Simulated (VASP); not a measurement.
# WSeS in VASP: single point with PBEsol

Aim: the single point of WSeS with PBEsol.

Program: VASP 6.6.1. These are calculated values, not measurements. Logs are shortened: lines on timing, memory, paths and dates and some standing lists are left out, and cuts for length are marked.

### Step 1. The cell of the first run

The cell holds a slab with vacuum, 3 atoms: a = 3.195 Å, b = 3.195 Å, c = 21.800 Å, α = 90.00°, β = 90.00°, γ = 120.00°.

### Step 2. Single point, PBEsol

Contents of INCAR:

```
SYSTEM = WSeS
ALGO     = Normal         ! electronic algorithm
DIPOL    = 0.5 0.5 0.420
EDIFF    = 1E-6           ! SCF threshold, eV
ENCUT    = 400            ! plane-wave cutoff, eV
GGA      = PS             ! functional
GGA_COMPAT= .FALSE.      
IDIPOL   = 3            
ISIF     = 2              ! what is computed and relaxed
ISMEAR   = 0              ! smearing method
LASPH    = .TRUE.         ! aspherical terms in the spheres
LCHARG   = .FALSE.        ! write CHGCAR
LDIPOL   = .TRUE.       
LREAL    = .FALSE.        ! projectors in reciprocal space
LWAVE    = .FALSE.        ! write WAVECAR
NBANDS   = 20             ! bands
NELM     = 120            ! most SCF steps
NELMDL   = -8           
PREC     = Accurate       ! precision mode
SIGMA    = 0.04           ! smearing width, eV
```

Contents of KPOINTS:

```
k-points
0
G
  12 12 1
  0 0 0
```

Contents of POSCAR:

```
WSeS
1.0
    3.1947052196      0.0000000000      0.0000000000
   -1.5973526098      2.7666958778      0.0000000000
    0.0000000000      0.0000000000     21.8000000000
S W Se
1 1 1
Direct
    0.6666666667      0.3333333333      0.3470891970
    0.3333333333      0.6666666667      0.4176599105
    0.6666666667      0.3333333333      0.4961889469
```

Potentials or basis: VASP PAW PBE potentials, release 64 (S, W_sv, Se).

Command:

```
cat potpaw_PBE.64/S/POTCAR potpaw_PBE.64/W_sv/POTCAR potpaw_PBE.64/Se/POTCAR > POTCAR
mpirun -np 1 vasp_std > vasp.out
```

OUTCAR:

```text
SYSTEM = WSeS
   EDIFF = 1E-6
   ENCUT = 400
   GGA = PS
   ISIF = 2
   ISMEAR = 0
   LASPH = .TRUE.
   LREAL = .FALSE.
   NELM = 120
   NELMDL = -8
   PREC = Accurate

 ion  position               nearest neighbor table
   1  0.667  0.333  0.347-   2 2.40   2 2.40   2 2.40
   2  0.333  0.667  0.418-   1 2.40   1 2.40   1 2.40   3 2.52   3 2.52   3 2.52
   3  0.667  0.333  0.496-   2 2.52   2 2.52   2 2.52

  LATTYP: Found a hexagonal cell.
 ALAT       =     3.1947052196
 C/A-ratio  =     6.8237907730

  Lattice vectors:

 A1 = (   3.1947052196,   0.0000000000,   0.0000000000)
 A2 = (  -1.5973526098,   2.7666958778,   0.0000000000)
 A3 = (   0.0000000000,   0.0000000000,  21.8000000000)

Analysis of symmetry for initial positions (statically):
=====================================================================
 Subroutine PRICEL returns:
 Original cell was already a primitive cell.

 Routine SETGRP: Setting up the symmetry group for a
 hexagonal supercell.

 Subroutine GETGRP returns: Found  6 space group operations
 (whereof  6 operations were pure point group operations)
 out of a pool of 24 trial point group operations.

The static configuration has the point symmetry C_3v.

Analysis of symmetry for dynamics (positions and initial velocities):
=====================================================================
 Subroutine PRICEL returns:
 Original cell was already a primitive cell.

 Routine SETGRP: Setting up the symmetry group for a
 hexagonal supercell.

 Subroutine GETGRP returns: Found  6 space group operations
 (whereof  6 operations were pure point group operations)
 out of a pool of 24 trial point group operations.

The dynamic configuration has the point symmetry C_3v.

 Subroutine INISYM returns: Found  6 space group operations
 (whereof  6 operations are pure point group operations),
 and found     1 'primitive' translations

----------------------------------------------------------------------------------------

                                     Primitive cell

  volume of cell :     192.6854

  direct lattice vectors                    reciprocal lattice vectors
     3.194705220  0.000000000  0.000000000     0.313017925  0.180720983  0.000000000
    -1.597352610  2.766695878  0.000000000     0.000000000  0.361441967  0.000000000
     0.000000000  0.000000000 21.800000000     0.000000000  0.000000000  0.045871560

  length of vectors
     3.194705220  3.194705220 21.800000000     0.361441967  0.361441967  0.045871560

  position of ions in fractional coordinates (direct lattice)
     0.666666667  0.333333333  0.347089197
     0.333333333  0.666666667  0.417659910
     0.666666667  0.333333333  0.496188947

  ion indices of the primitive-cell ions
   primitive index   ion index
                 1           1
                 2           2
                 3           3

----------------------------------------------------------------------------------------

 KPOINTS: k-points

Automatic generation of k-mesh.
 Grid dimensions read from file:
 generate k-points for:   12   12    1

 Generating k-lattice:

  Cartesian coordinates                     Fractional coordinates (reciprocal lattice)
     0.026084827  0.015060082  0.000000000     0.083333333  0.000000000  0.000000000
     0.000000000  0.030120164  0.000000000     0.000000000  0.083333333  0.000000000
     0.000000000  0.000000000  0.045871560     0.000000000  0.000000000  1.000000000

  Length of vectors
     0.030120164  0.030120164  0.045871560

  Shift w.r.t. Gamma in fractional coordinates (k-lattice)
     0.000000000  0.000000000  0.000000000

 Subroutine IBZKPT returns following result:
 ===========================================

 Found     19 irreducible k-points:

 Following reciprocal coordinates:
            Coordinates               Weight
  0.000000  0.000000  0.000000      1.000000
  0.083333  0.000000  0.000000      6.000000
  0.166667  0.000000  0.000000      6.000000
  0.250000  0.000000  0.000000      6.000000
  0.333333  0.000000  0.000000      6.000000
  0.416667  0.000000  0.000000      6.000000
[... 11 lines left out ...]
  0.333333  0.250000  0.000000     12.000000
  0.333333  0.333333  0.000000      2.000000
   k-points           NKPTS =     19   k-points in BZ     NKDIM =     19   number of bands    NBANDS=     20
   number of dos      NEDOS =    301   number of ions     NIONS =      3
   total plane-waves  NPLWV =  82944
   dimension x,y,z NGX =    24 NGY =   24 NGZ =  144
   dimension x,y,z NGXF=    48 NGYF=   48 NGZF=  288
   ions per type =               1   1   1
   NGX,Y,Z   is equivalent  to a cutoff of  12.49, 12.49, 10.98 a.u.
   NGXF,Y,Z  is equivalent  to a cutoff of  24.98, 24.98, 21.96 a.u.
 SYSTEM =  WSeS
   PREC   = accura    normal or accurate (medium, high low for compatibility)
   ISTART =      0    job   : 0-new  1-cont  2-samecut
   ICHARG =      2    charge: 1-file 2-atom 10-const
   ISPIN  =      1    spin polarized calculation?
   LNONCOLLINEAR =      F non collinear calculations
   LSORBIT =      F    spin-orbit coupling
   LASPH  =      T    aspherical Exc in radial PAW
   ENCUT  =  400.0 eV  29.40 Ry    5.42 a.u.   5.21  5.21 35.55*2*pi/ulx,y,z
   NELM   =    120;   NELMIN=  2; NELMDL= -8     # of ELM steps
   EDIFF  = 0.1E-05   stopping-criterion for ELM
   LREAL  =      F    real-space projection
   EDIFFG = 0.1E-04   stopping-criterion for IOM
   NSW    =      0    number of steps for IOM
   IBRION =     -1    ionic relax: 0-MD 1-quasi-New 2-CG
   NFREE  =      0    steps in history (QN), initial steepest desc. (CG)
   ISIF   =      2    stress and relaxation
   ISYM   =      2    0-nonsym 1-usesym 2-fastsym
   POTIM  = 0.5000    time-step for ionic-motion
   TEBEG  =    0.0;   TEEND  =   0.0 temperature during run
   PSTRESS=    0.0 pullay stress
   NELECT =      26.0000    total number of electrons
   NUPDOWN=      -1.0000    fix difference up-down
   EMIN   =  10.00;   EMAX   =-10.00  energy-range for DOS
   EFERMI =   0.00;   METHOD = LEGACY
   ISMEAR =     0;   SIGMA  =   0.04  broadening in eV -4-tet -1-fermi 0-gaus
   EFERMI_NEDOS =   21; number of points for ismear=-14 and -15
   IALGO  =     38    algorithm
   IMIX   =      4    mixing-type and parameters
     AMIX     =   0.40;   BMIX     =  1.00
     AMIX_MAG =   1.60;   BMIX_MAG =  1.00
  volume/ion in A,a.u.               =      64.23       433.43
  Fermi-wavevector in a.u.,A,eV,Ry     =   0.839685  1.586775  9.593071  0.705071
  Thomas-Fermi vector in A             =   1.953944
   LORBIT       =      0    0 simple, 1 ext, 2 COOP (PROOUT), +10 PAW based schemes
   GGA     = PS    functional components
   LHFCALC =     F    Hartree Fock is set to
   AEXX    =    0.0000 exact exchange contribution
   IVDW    =     0    specifies the selected vdW correction
   LEPSILON=     F    determine dielectric tensor
   LRPA    =     F    only Hartree local field effects (RPA)
 non-spin polarized calculation
 Gauss-broadening in eV      SIGMA  =   0.04
  energy-cutoff  :      400.00
  volume of cell :      192.69
 maximum number of plane-waves:      3519
 NGX is ok and might be reduce to    24
   NGX = 11   NGY = 11   NGZ = 71

 number of electron      26.0000003 magnetization

 dipolmoment           0.000000      0.000000     -0.033346 electrons x Angstroem

 Free energy of the ion-electron system (eV)
  ---------------------------------------------------
  ext. energy  EPLUGINS =         0.00000000
  ---------------------------------------------------
  free energy    TOTEN  =       -24.21113087 eV

  energy without entropy =      -24.21113087  energy(sigma->0) =      -24.21113087

 E-fermi :  -1.6828     XC(G=0):  -3.6778

 val. band max:       -1.9863759011   @ k =   0.3333   0.3333   0.0000
 cond. band min:      -0.1831713261   @ k =   0.1667   0.1667   0.0000
 fundamental gap:      1.8032045750
 Fermi energy:        -1.6827951665

 k-point     1 :       0.0000    0.0000    0.0000
  band No.  band energies     occupation
      1     -75.8678      2.00000
      2     -40.1505      2.00000
      3     -39.9615      2.00000
      4     -39.9615      2.00000
      5     -16.9457      2.00000
      6     -15.3781      2.00000
[... 12 lines left out ...]
     19       3.3203      0.00000
     20       3.4898      0.00000

 k-point     2 :       0.0833    0.0000    0.0000
  band No.  band energies     occupation
      1     -75.8667      2.00000
      2     -40.1465      2.00000
      3     -39.9836      2.00000
      4     -39.9666      2.00000
      5     -16.8298      2.00000
      6     -15.3253      2.00000
[... 12 lines left out ...]
     19       3.5782      0.00000
     20       3.6810      0.00000

 k-point     3 :       0.1667    0.0000    0.0000
  band No.  band energies     occupation
      1     -75.8638      2.00000
      2     -40.1353      2.00000
      3     -40.0434      2.00000
      4     -39.9806      2.00000
      5     -16.4977      2.00000
      6     -15.1749      2.00000
[... 12 lines left out ...]
     19       3.9991      0.00000
     20       4.1632      0.00000

 k-point     4 :       0.2500    0.0000    0.0000
  band No.  band energies     occupation
      1     -75.8597      2.00000
      2     -40.1244      2.00000
      3     -40.1198      2.00000
      4     -39.9996      2.00000
      5     -15.9975      2.00000
      6     -14.9527      2.00000
[... 12 lines left out ...]
     19       4.5805      0.00000
     20       4.7761      0.00000

 k-point     5 :       0.3333    0.0000    0.0000
  band No.  band energies     occupation
      1     -75.8558      2.00000
      2     -40.2039      2.00000
      3     -40.1046      2.00000
      4     -40.0186      2.00000
      5     -15.4200      2.00000
      6     -14.7056      2.00000
[... 12 lines left out ...]
     19       4.8849      0.00000
     20       5.2766      0.00000

 k-point     6 :       0.4167    0.0000    0.0000
  band No.  band energies     occupation
      1     -75.8528      2.00000
      2     -40.2615      2.00000
      3     -40.0934      2.00000
      4     -40.0324      2.00000
      5     -14.9211      2.00000
      6     -14.5022      2.00000
[... 12 lines left out ...]
     19       5.1828      0.00000
     20       5.4582      0.00000

 k-point     7 :       0.5000    0.0000    0.0000
  band No.  band energies     occupation
      1     -75.8517      2.00000
      2     -40.2824      2.00000
      3     -40.0892      2.00000
      4     -40.0374      2.00000
      5     -14.7160      2.00000
      6     -14.4196      2.00000
[... 12 lines left out ...]
     19       5.4132      0.00000
     20       5.6046      0.00000
[... 162 lines left out ...]
 k-point    15 :       0.3333    0.1667    0.0000
  band No.  band energies     occupation
      1     -75.8518      2.00000
      2     -40.2424      2.00000
      3     -40.0893      2.00000
      4     -40.0789      2.00000
      5     -14.7476      2.00000
      6     -14.4083      2.00000
[... 12 lines left out ...]
     19       5.8539      0.00000
     20       6.4186      0.00000

 k-point    16 :       0.4167    0.1667    0.0000
  band No.  band energies     occupation
      1     -75.8508      2.00000
      2     -40.2563      2.00000
      3     -40.0877      2.00000
      4     -40.0857      2.00000
      5     -14.5686      2.00000
      6     -14.3292      2.00000
[... 12 lines left out ...]
     19       6.3381      0.00000
     20       6.8759      0.00000

 k-point    17 :       0.2500    0.2500    0.0000
  band No.  band energies     occupation
      1     -75.8518      2.00000
      2     -40.2234      2.00000
      3     -40.0984      2.00000
      4     -40.0893      2.00000
      5     -14.7580      2.00000
      6     -14.4044      2.00000
[... 12 lines left out ...]
     19       5.8585      0.00000
     20       6.2030      0.00000

 k-point    18 :       0.3333    0.2500    0.0000
  band No.  band energies     occupation
      1     -75.8503      2.00000
      2     -40.2272      2.00000
      3     -40.1307      2.00000
      4     -40.0837      2.00000
      5     -14.4835      2.00000
      6     -14.2739      2.00000
[... 12 lines left out ...]
     19       5.5671      0.00000
     20       6.8956      0.00000

 k-point    19 :       0.3333    0.3333    0.0000
  band No.  band energies     occupation
      1     -75.8497      2.00000
      2     -40.2016      2.00000
      3     -40.1697      2.00000
      4     -40.0816      2.00000
      5     -14.3870      2.00000
      6     -14.2180      2.00000
[... 12 lines left out ...]
     19       4.9480      0.00000
     20       7.1829      0.00000

------------------------ aborting loop because EDIFF is reached ----------------------------------------

 vacuum level on the upper side and lower side of the slab       (xc-potential included)        -0.471         0.202

  FORCE on cell =-STRESS in cart. coord.  units (eV):
  Direction    XX          YY          ZZ          XY          YZ          ZX
  --------------------------------------------------------------------------------------
  -------------------------------------------------------------------------------------
  Total        0.4298064      0.4298064      0.0732787      0.0000000      0.0000000      0.0000000
  in kB        3.5738370      3.5738370      0.6093122      0.0000000      0.0000000      0.0000000
  external PRESSURE =       2.5856621 kB  Pullay stress =       0.0000000 kB

 VOLUME and BASIS-vectors are now :
 -----------------------------------------------------------------------------
  energy-cutoff  :      400.00
  volume of cell :      192.69
      direct lattice vectors                 reciprocal lattice vectors
     3.194705220  0.000000000  0.000000000     0.313017925  0.180720983  0.000000000
    -1.597352610  2.766695878  0.000000000     0.000000000  0.361441967  0.000000000
     0.000000000  0.000000000 21.800000000     0.000000000  0.000000000  0.045871560

 POSITION                                       TOTAL-FORCE (eV/Angst)
 -----------------------------------------------------------------------------------
      1.59735      0.92223      7.56654        -0.000000     -0.000000     -0.013778
     -0.00000      1.84446      9.10499        -0.000000      0.000000     -0.031767
      1.59735      0.92223     10.81692         0.000000     -0.000000      0.045545
 -----------------------------------------------------------------------------------
    total drift:                                0.000000      0.000000      0.000647

  FREE ENERGIE OF THE ION-ELECTRON SYSTEM (eV)
  ---------------------------------------------------
  free  energy   TOTEN  =       -24.2111308699 eV

  energy  without entropy=      -24.2111308699  energy(sigma->0) =      -24.21113087

 vacuum level on the upper side and lower side of the slab         2.968         3.655
```

Wall time 79 s (1 thread of Intel Xeon 8481C, shared host); peak memory 0.29 GiB.

What came out:

```
Free energy            : -24.2111 eV
Largest force          : 0.046 eV/Å
Band gap on the k mesh : 1.80 eV (least direct gap 1.89 eV)
```

Forces in eV/Å, atoms in the order of the input:
```
S    0.000  0.000 -0.014
W    0.000  0.000 -0.032
Se   0.000  0.000  0.046
```

Levels at points of the mesh, in eV from the valence-band top:
| k point | band 11 | band 12 | band 13 | band 14 | band 15 | band 16 |
| --- | --- | --- | --- | --- | --- | --- |
| (0.00, 0.00, 0.00) | -1.19 | -1.19 | -0.20 | 3.06 | 3.06 | 3.35 |
| (0.50, 0.00, 0.00) | -2.21 | -0.95 | -0.89 | 2.85 | 3.10 | 3.94 |

Caveat: the PAW data sets were made with another functional, which shifts forces and pressure a little; spin-orbit coupling is left out, which moves the levels of the heavy elements.
